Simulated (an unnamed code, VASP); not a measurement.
One calculation of AlAs, two programs

```
Al As
1.0
     0.00000    2.88591    2.88591
     2.88591    0.00000    2.88591
     2.88591    2.88591    0.00000
Al As
1 1
Direct
  0.00000 0.00000 0.00000
  0.75000 0.75000 0.75000
```

Change from the starting cell: volume scaled by 1.06.

Alike in both runs: task single point; functional PBE; k mesh 10 × 10 × 10; occupations fermi-dirac, width 0.05 eV; no spin polarisation.

|  | VASP | unnamed code |
| --- | --- | --- |
| version | VASP 6.6.1 | unnamed code |
| potentials or method | VASP PAW PBE potentials, release 64 (Al, As), cutoff 500 eV | all-electron LAPW, scalar-relativistic |

The unnamed code gave:

| Item | Value |
| --- | --- |
| pressure (GPa) | -1.5 |

Task: Which values does VASP return?

Result: Pressure (GPa): -1.3.

The unnamed code ran all-electron here, and VASP with PAW potentials.
